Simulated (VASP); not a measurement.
# Si3O (R-3c) in VASP: further runs

The runs below take Si3O through single point, relaxation of cell and atoms, with PBE.

Everything below comes from runs of VASP 6.6.1. Logs are shortened: lines on timing, memory, paths and dates and some standing lists are left out, and cuts for length are marked.

## (1) The cell of the first run

Symmetry: R-3c, No. 167, trigonal system. Conventional cell: a = 4.166 Å, b = 4.166 Å, c = 11.540 Å, α = 90.00°, β = 90.00°, γ = 120.00°. Within 2.2 Å of Si (site symmetry 2) lie 2 O at 1.68 Å. Within 2.2 Å of O (site symmetry -3) lie 6 Si at 1.68 Å.

## (2) Single point, PBE

Contents of INCAR:

```
PREC = Accurate
ENCUT = 600
EDIFF = 1E-6
ISMEAR = 0
SIGMA = 0.1
LREAL = False
LASPH = True
NELM = 120
ALGO = Normal
ISIF = 2
LWAVE = False
LCHARG = False
GGA = PE
NBANDS = 28
GGA_COMPAT = False
```

Contents of KPOINTS:

```
Automatic mesh
0
Gamma
  6 6 6
```

Contents of POSCAR:

```
Si3O
1.0
    2.0832007597      1.2027365194      3.8466776650
   -2.0832007597      1.2027365194      3.8466776650
    0.0000000000     -2.4054730388      3.8466776650
Si O
6 2
Direct
    0.0900000000      0.4100000000      0.7500000000
    0.7500000000      0.0900000000      0.4100000000
    0.4100000000      0.7500000000      0.0900000000
    0.9100000000      0.5900000000      0.2500000000
    0.2500000000      0.9100000000      0.5900000000
    0.5900000000      0.2500000000      0.9100000000
    0.5000000000      0.5000000000      0.5000000000
    0.0000000000      0.0000000000      0.0000000000
```

Potentials or basis: VASP PAW PBE potentials, release 64 (Si, O).

The run is started by

```
cat potpaw_PBE.64/Si/POTCAR potpaw_PBE.64/O/POTCAR > POTCAR
mpirun -np 1 vasp_std > vasp.out
```

OUTCAR:

```text
PREC = Accurate
   ENCUT = 600
   EDIFF = 1E-6
   ISMEAR = 0
   LREAL = False
   LASPH = True
   NELM = 120
   ISIF = 2
   GGA = PE

 ion  position               nearest neighbor table
   1  0.090  0.410  0.750-   7 1.68   8 1.68   6 2.36   5 2.36   5 2.36   6 2.36   2 2.38   3 2.38
                             3 2.38   2 2.38   4 2.39   4 2.39   3 2.45   2 2.45
   2  0.750  0.090  0.410-   7 1.68   8 1.68   4 2.36   4 2.36   6 2.36   6 2.36   3 2.38   3 2.38
                             1 2.38   1 2.38   5 2.39   5 2.39   1 2.45   3 2.45
   3  0.410  0.750  0.090-   8 1.68   7 1.68   4 2.36   4 2.36   5 2.36   5 2.36   2 2.38   2 2.38
                             1 2.38   1 2.38   6 2.39   6 2.39   1 2.45   2 2.45
   4  0.910  0.590  0.250-   7 1.68   8 1.68   2 2.36   3 2.36   2 2.36   3 2.36   6 2.38   5 2.38
                             5 2.38   6 2.38   1 2.39   1 2.39   6 2.45   5 2.45
   5  0.250  0.910  0.590-   7 1.68   8 1.68   1 2.36   1 2.36   3 2.36   3 2.36   6 2.38   6 2.38
                             4 2.38   4 2.38   2 2.39   2 2.39   4 2.45   6 2.45
   6  0.590  0.250  0.910-   8 1.68   7 1.68   1 2.36   1 2.36   2 2.36   2 2.36   5 2.38   5 2.38
                             4 2.38   4 2.38   3 2.39   3 2.39   4 2.45   5 2.45
   7  0.500  0.500  0.500-   2 1.68   5 1.68   3 1.68   6 1.68   1 1.68   4 1.68
   8  0.000  0.000  0.000-   3 1.68   6 1.68   5 1.68   2 1.68   1 1.68   4 1.68

  LATTYP: Found a trigonal (rhomboedric) cell.
 ALAT       =     4.5368744306
 COS(alpha) =     0.5783241513

  Lattice vectors:

 A1 = (   2.0832007597,   1.2027365194,   3.8466776650)
 A2 = (  -2.0832007597,   1.2027365194,   3.8466776650)
 A3 = (   0.0000000000,  -2.4054730388,   3.8466776650)

Analysis of symmetry for initial positions (statically):
=====================================================================
 Subroutine PRICEL returns:
 Original cell was already a primitive cell.

 Routine SETGRP: Setting up the symmetry group for a
 trigonal (rhombohedral) supercell.

 Subroutine GETGRP returns: Found 12 space group operations
 (whereof  6 operations were pure point group operations)
 out of a pool of 12 trial point group operations.

The static configuration has the point symmetry S_6 .
 The point group associated with its full space group is D_3d.

Analysis of symmetry for dynamics (positions and initial velocities):
=====================================================================
 Subroutine PRICEL returns:
 Original cell was already a primitive cell.

 Routine SETGRP: Setting up the symmetry group for a
 trigonal (rhombohedral) supercell.

 Subroutine GETGRP returns: Found 12 space group operations
 (whereof  6 operations were pure point group operations)
 out of a pool of 12 trial point group operations.

The dynamic configuration has the point symmetry S_6 .
 The point group associated with its full space group is D_3d.

 Subroutine INISYM returns: Found 12 space group operations
 (whereof  6 operations are pure point group operations),
 and found     1 'primitive' translations

----------------------------------------------------------------------------------------

                                     Primitive cell

  volume of cell :      57.8281

  direct lattice vectors                    reciprocal lattice vectors
     2.083200760  1.202736519  3.846677665     0.240015273  0.138572883  0.086654865
    -2.083200760  1.202736519  3.846677665    -0.240015273  0.138572883  0.086654865
     0.000000000 -2.405473039  3.846677665     0.000000000 -0.277145765  0.086654865

  length of vectors
     4.536874431  4.536874431  4.536874431     0.290377067  0.290377067  0.290377067

  position of ions in fractional coordinates (direct lattice)
     0.090000000  0.410000000  0.750000000
     0.750000000  0.090000000  0.410000000
     0.410000000  0.750000000  0.090000000
     0.910000000  0.590000000  0.250000000
     0.250000000  0.910000000  0.590000000
     0.590000000  0.250000000  0.910000000
     0.500000000  0.500000000  0.500000000
     0.000000000  0.000000000  0.000000000

  ion indices of the primitive-cell ions
   primitive index   ion index
                 1           1
                 2           2
                 3           3
                 4           4
                 5           5
                 6           6
                 7           7
                 8           8

----------------------------------------------------------------------------------------

 KPOINTS: Automatic mesh

Automatic generation of k-mesh.
 Grid dimensions read from file:
 generate k-points for:    6    6    6

 Generating k-lattice:

  Cartesian coordinates                     Fractional coordinates (reciprocal lattice)
     0.040002546  0.023095480  0.014442477     0.166666667  0.000000000 -0.000000000
    -0.040002546  0.023095480  0.014442477     0.000000000  0.166666667 -0.000000000
     0.000000000 -0.046190961  0.014442477    -0.000000000 -0.000000000  0.166666667

  Length of vectors
     0.048396178  0.048396178  0.048396178

  Shift w.r.t. Gamma in fractional coordinates (k-lattice)
     0.000000000  0.000000000  0.000000000

 Subroutine IBZKPT returns following result:
 ===========================================

 Found     32 irreducible k-points:

 Following reciprocal coordinates:
            Coordinates               Weight
  0.000000  0.000000  0.000000      1.000000
  0.166667  0.000000  0.000000      6.000000
  0.333333  0.000000  0.000000      6.000000
  0.500000  0.000000  0.000000      3.000000
  0.166667  0.166667  0.000000      6.000000
  0.333333  0.166667  0.000000     12.000000
[... 16 lines left out ...]
  0.500000  0.500000  0.166667      6.000000
 -0.333333  0.500000  0.166667     12.000000
 [... further k-points ...]
   k-points           NKPTS =     32   k-points in BZ     NKDIM =     32   number of bands    NBANDS=     28
   number of dos      NEDOS =    301   number of ions     NIONS =      8
   total plane-waves  NPLWV =  46656
   dimension x,y,z NGX =    36 NGY =   36 NGZ =   36
   dimension x,y,z NGXF=    72 NGYF=   72 NGZF=   72
   ions per type =               6   2
   NGX,Y,Z   is equivalent  to a cutoff of  13.19, 13.19, 13.19 a.u.
   NGXF,Y,Z  is equivalent  to a cutoff of  26.38, 26.38, 26.38 a.u.
 SYSTEM =  unknown system
   PREC   = accura    normal or accurate (medium, high low for compatibility)
   ISTART =      0    job   : 0-new  1-cont  2-samecut
   ICHARG =      2    charge: 1-file 2-atom 10-const
   ISPIN  =      1    spin polarized calculation?
   LNONCOLLINEAR =      F non collinear calculations
   LSORBIT =      F    spin-orbit coupling
   LASPH  =      T    aspherical Exc in radial PAW
   ENCUT  =  600.0 eV  44.10 Ry    6.64 a.u.   9.06  9.06  9.06*2*pi/ulx,y,z
   NELM   =    120;   NELMIN=  2; NELMDL= -5     # of ELM steps
   EDIFF  = 0.1E-05   stopping-criterion for ELM
   LREAL  =      F    real-space projection
   EDIFFG = 0.1E-04   stopping-criterion for IOM
   NSW    =      0    number of steps for IOM
   IBRION =     -1    ionic relax: 0-MD 1-quasi-New 2-CG
   NFREE  =      0    steps in history (QN), initial steepest desc. (CG)
   ISIF   =      2    stress and relaxation
   ISYM   =      2    0-nonsym 1-usesym 2-fastsym
   POTIM  = 0.5000    time-step for ionic-motion
   TEBEG  =    0.0;   TEEND  =   0.0 temperature during run
   PSTRESS=    0.0 pullay stress
   NELECT =      36.0000    total number of electrons
   NUPDOWN=      -1.0000    fix difference up-down
   EMIN   =  10.00;   EMAX   =-10.00  energy-range for DOS
   EFERMI =   0.00;   METHOD = LEGACY
   ISMEAR =     0;   SIGMA  =   0.10  broadening in eV -4-tet -1-fermi 0-gaus
   EFERMI_NEDOS =   21; number of points for ismear=-14 and -15
   IALGO  =     38    algorithm
   IMIX   =      4    mixing-type and parameters
     AMIX     =   0.40;   BMIX     =  1.00
     AMIX_MAG =   1.60;   BMIX_MAG =  1.00
  volume/ion in A,a.u.               =       7.23        48.78
  Fermi-wavevector in a.u.,A,eV,Ry     =   1.397857  2.641567 26.585845  1.954004
  Thomas-Fermi vector in A             =   2.521072
   LORBIT       =      0    0 simple, 1 ext, 2 COOP (PROOUT), +10 PAW based schemes
   GGA     = PE    functional components
   LHFCALC =     F    Hartree Fock is set to
   AEXX    =    0.0000 exact exchange contribution
   IVDW    =     0    specifies the selected vdW correction
   LEPSILON=     F    determine dielectric tensor
   LRPA    =     F    only Hartree local field effects (RPA)
 non-spin polarized calculation
 Gauss-broadening in eV      SIGMA  =   0.10
  energy-cutoff  :      600.00
  volume of cell :       57.83
 maximum number of plane-waves:      1947
   NGX = 19   NGY = 19   NGZ = 19

 number of electron      36.0000002 magnetization

 Free energy of the ion-electron system (eV)
  ---------------------------------------------------
  ext. energy  EPLUGINS =         0.00000000
  ---------------------------------------------------
  free energy    TOTEN  =       -16.85148389 eV

  energy without entropy =      -16.84285416  energy(sigma->0) =      -16.84716902

 E-fermi :  19.7008     XC(G=0): -13.8617

 val. band max:       19.6440724665   @ k =   0.3333   0.0000   0.0000
 cond. band min:      19.7173247924   @ k =  -0.3333   0.5000   0.1667
 fundamental gap:      0.0732523260
 Fermi energy:        19.7008342105

 k-point     1 :       0.0000    0.0000    0.0000
  band No.  band energies     occupation
      1     -10.8562      2.00000
      2      -9.4738      2.00000
      3       2.4189      2.00000
      4       2.8052      2.00000
      5       2.8052      2.00000
      6       4.1698      2.00000
[... 20 lines left out ...]
     27      27.5325      0.00000
     28      28.3972      0.00000

 k-point     2 :       0.1667    0.0000    0.0000
  band No.  band energies     occupation
      1     -10.7506      2.00000
      2      -9.5507      2.00000
      3       2.5020      2.00000
      4       2.6120      2.00000
      5       2.7860      2.00000
      6       3.1682      2.00000
[... 674 lines left out ...]
 k-point    24 :      -0.3333    0.5000    0.1667
  band No.  band energies     occupation
      1     -10.1845      2.00000
      2      -9.9616      2.00000
      3       0.6676      2.00000
      4       1.3160      2.00000
      5       2.3205      2.00000
      6       3.6859      2.00000
[... 20 lines left out ...]
     27      26.9951      0.00000
     28      27.2071      0.00000

 [... further k-points ...]

------------------------ aborting loop because EDIFF is reached ----------------------------------------

  FORCE on cell =-STRESS in cart. coord.  units (eV):
  Direction    XX          YY          ZZ          XY          YZ          ZX
  --------------------------------------------------------------------------------------
  -------------------------------------------------------------------------------------
  Total       72.3585563     72.3585563     79.3179845      0.0000000     -0.0000000      0.0000000
  in kB     2004.7573120   2004.7573120   2197.5743801      0.0000000     -0.0000000      0.0000000
  external PRESSURE =    2069.0296680 kB  Pullay stress =       0.0000000 kB

 VOLUME and BASIS-vectors are now :
 -----------------------------------------------------------------------------
  energy-cutoff  :      600.00
  volume of cell :       57.83
      direct lattice vectors                 reciprocal lattice vectors
     2.083200760  1.202736519  3.846677665     0.240015273  0.138572883  0.086654865
    -2.083200760  1.202736519  3.846677665    -0.240015273  0.138572883  0.086654865
     0.000000000 -2.405473039  3.846677665     0.000000000 -0.277145765  0.086654865

 POSITION                                       TOTAL-FORCE (eV/Angst)
 -----------------------------------------------------------------------------------
     -0.66662     -1.20274      4.80835        -6.466784      0.000000      0.000000
      1.37491      0.02405      4.80835         3.233392     -5.600399     -0.000000
     -0.70829      1.17868      4.80835         3.233392      5.600399     -0.000000
      0.66662      1.20274      6.73169         6.466784      0.000000      0.000000
     -1.37491     -0.02405      6.73169        -3.233392      5.600399     -0.000000
      0.70829     -1.17868      6.73169        -3.233392     -5.600399     -0.000000
      0.00000      0.00000      5.77002         0.000000      0.000000     -0.000000
      0.00000      0.00000      0.00000         0.000000      0.000000     -0.000000
 -----------------------------------------------------------------------------------
    total drift:                               -0.000000     -0.000000      0.000000

  FREE ENERGIE OF THE ION-ELECTRON SYSTEM (eV)
  ---------------------------------------------------
  free  energy   TOTEN  =       -16.8514838862 eV

  energy  without entropy=      -16.8428541581  energy(sigma->0) =      -16.84716902
```

Wall time 70 s (1 thread of Intel Xeon 8259CL, shared host); peak memory 0.22 GiB.

What came out:

```
Free energy            : -16.8515 eV
Pressure               : 206.9 GPa
Largest force          : 6.467 eV/Å
Band gap on the k mesh : zero (bands 18 and 19 overlap by 0.63 eV)
```

Forces in eV/Å, atoms in the order of the input:
```
Si  -6.467  0.000  0.000
Si   3.233 -5.600  0.000
Si   3.233  5.600  0.000
Si   6.467  0.000  0.000
Si  -3.233  5.600  0.000
Si  -3.233 -5.600  0.000
O    0.000  0.000  0.000
O    0.000  0.000  0.000
```

Caveat: the cell stands under pressure; forces of over 1 eV/Å act on the atoms, so gaps and moduli don't describe the material at rest.

## (3) Single point, PBE

This run uses another cell than the first one, of 12.92 Å³/atom.

Contents of INCAR:

```
SYSTEM = Si3O
ALGO     = Normal         ! electronic algorithm
EDIFF    = 1E-6           ! SCF threshold, eV
ENCUT    = 600            ! plane-wave cutoff, eV
GGA      = PE             ! functional
GGA_COMPAT= .False.      
ISIF     = 2              ! what is computed and relaxed
ISMEAR   = 0              ! smearing method
LASPH    = .True.         ! aspherical terms in the spheres
LCHARG   = .False.        ! write CHGCAR
LREAL    = .False.        ! projectors in reciprocal space
LWAVE    = .False.        ! write WAVECAR
NBANDS   = 28             ! bands
NELM     = 120            ! most SCF steps
PREC     = Accurate       ! precision mode
SIGMA    = 0.1            ! smearing width, eV
```

Contents of KPOINTS:

```
k-points
0
Gamma
  6 6 6
  0 0 0
```

Contents of POSCAR:

```
Si3O
1.0
    2.7601116155      1.5935511842      3.9169855046
   -2.7601116155      1.5935511842      3.9169855046
    0.0000000000     -3.1871023684      3.9169855046
Si O
6 2
Direct
    0.0204770739      0.4795229261      0.7500000000
    0.7500000000      0.0204770739      0.4795229261
    0.4795229261      0.7500000000      0.0204770739
    0.9795229261      0.5204770739      0.2500000000
    0.2500000000      0.9795229261      0.5204770739
    0.5204770739      0.2500000000      0.9795229261
    0.5000000000      0.5000000000      0.5000000000
    0.0000000000      0.0000000000      0.0000000000
```

Potentials or basis: VASP PAW PBE potentials, release 64 (Si, O).

The run is started by

```
cat potpaw_PBE.64/Si/POTCAR potpaw_PBE.64/O/POTCAR > POTCAR
mpirun -np 1 vasp_std > vasp.out
```

Wall time 2.6 min (1 thread of Intel Xeon 8259CL, shared host); peak memory 0.28 GiB.

It converged, with:

```yaml
Free_energy: -41.0783 eV
Pressure: 0.0 GPa
Largest_force: 0.012 eV/Å
Band_gap_on_the_k_mesh: zero (bands 18 and 19 overlap by 1.13 eV)
```

Forces in eV/Å, atoms in the order of the input:
```
Si  -0.012  0.000  0.000
Si   0.006 -0.010  0.000
Si   0.006  0.010  0.000
Si   0.012  0.000  0.000
Si  -0.006  0.010  0.000
Si  -0.006 -0.010  0.000
O    0.000  0.000  0.000
O    0.000  0.000  0.000
```

Stress tensor (GPa, compression positive):
```
 0.12  0.00  0.00
 0.00  0.12  0.00
 0.00  0.00 -0.26
```

Levels at points of the mesh, in eV from the Fermi level:
```tsv
k point	band 15	band 16	band 17	band 18	band 19	band 20	band 21	band 22
(0.00, 0.00, 0.00)	-4.00	-1.03	-1.03	-0.13	0.43	0.43	1.78	2.22
(0.50, 0.00, 0.00)	-3.13	-3.13	-0.44	-0.44	0.71	0.71	2.19	2.19
(0.50, 0.50, 0.00)	-2.53	-2.46	-0.69	-0.34	0.50	0.88	0.97	1.20
(0.50, 0.50, 0.50)	-2.79	-2.79	0.65	0.65	0.65	0.65	3.65	3.65
```

[end of part 1 of 2]
